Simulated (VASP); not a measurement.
Write the native input for VASP 6.6.1 that does the following.

| Item | Value |
| --- | --- |
| Task | single point |
| Functional | r2SCAN |
| Potentials or basis | VASP PAW PBE potentials, release 64 (Sn_d, Se) |
| Cutoff | 550 eV |
| k mesh | 6 × 6 × 6 |
| Occupations | fermi-dirac, width 0.02 eV |
| Spin | no spin polarisation |
| Dipole correction | no |
| Further INCAR settings | ALGO = Normal; EDIFF = 1e-06; NBANDS = 24 |

SnSe3:

```xyz
4
Lattice="0.0000 3.5179 3.5179 3.5179 0.0000 3.5179 3.5179 3.5179 0.0000" Properties=species:S:1:pos:R:3 pbc="T T T"
Sn    0.0000    0.0000    0.0000
Se    3.5179    3.5179    3.5179
Se    1.7589    1.7589    1.7589
Se    5.2768    5.2768    5.2768
```

The input as run:

POSCAR

```
SnSe3
1.0
    0.0000000000      3.5178767486      3.5178767486
    3.5178767486      0.0000000000      3.5178767486
    3.5178767486      3.5178767486      0.0000000000
Sn Se
1 3
Direct
    0.0000000000      0.0000000000      0.0000000000
    0.5000000000      0.5000000000      0.5000000000
    0.2500000000      0.2500000000      0.2500000000
    0.7500000000      0.7500000000      0.7500000000
```

INCAR.step1

```
ALGO     = Normal         # electronic algorithm
EDIFF    = 1E-5           # SCF threshold, eV
ENCUT    = 550            # plane-wave cutoff, eV
GGA      = PE             # functional
GGA_COMPAT= False        
ISMEAR   = -1             # smearing method
LASPH    = True           # aspherical terms in the spheres
LCHARG   = False          # write CHGCAR
LREAL    = False          # projectors in reciprocal space
LWAVE    = True           # write WAVECAR
NBANDS   = 24             # bands
NELM     = 120            # most SCF steps
PREC     = Accurate       # precision mode
SIGMA    = 0.02           # smearing width, eV
```

INCAR.step2

```
ALGO     = Normal         # electronic algorithm
EDIFF    = 1E-6           # SCF threshold, eV
ENCUT    = 550            # plane-wave cutoff, eV
GGA_COMPAT= False        
ISIF     = 2              # what is computed and relaxed
ISMEAR   = -1             # smearing method
ISTART   = 1            
LASPH    = True           # aspherical terms in the spheres
LCHARG   = False          # write CHGCAR
LMIXTAU  = True         
LREAL    = False          # projectors in reciprocal space
LWAVE    = False          # write WAVECAR
METAGGA  = R2SCAN         # meta-GGA
NBANDS   = 24             # bands
NELM     = 120            # most SCF steps
PREC     = Accurate       # precision mode
SIGMA    = 0.02           # smearing width, eV
```

KPOINTS

```
k-points
0
Gamma
  6 6 6
```

Potentials or basis: VASP PAW PBE potentials, release 64 (Sn_d, Se).

Run with:

```console
$ cat potpaw_PBE.64/Sn_d/POTCAR potpaw_PBE.64/Se/POTCAR > POTCAR
$ cp INCAR.step1 INCAR
$ mpirun -np 1 vasp_std > vasp.out
$ cp INCAR.step2 INCAR
$ mpirun -np 1 vasp_std > vasp.out
```

It gave:

```json
{
 "Pressure": "0.9 GPa",
 "Band gap on the k mesh": "zero (bands 16 and 17 overlap by 2.38 eV)"
}
```

Caveat: the PAW data sets were made with another functional, which shifts forces and pressure a little; spin-orbit coupling is left out, which moves the levels of the heavy elements.

Run time: 3.4 min on 1 thread of Intel(R) Xeon(R) Processor (Emerald Rapids), with other jobs on the host, peak memory 0.27 GiB.
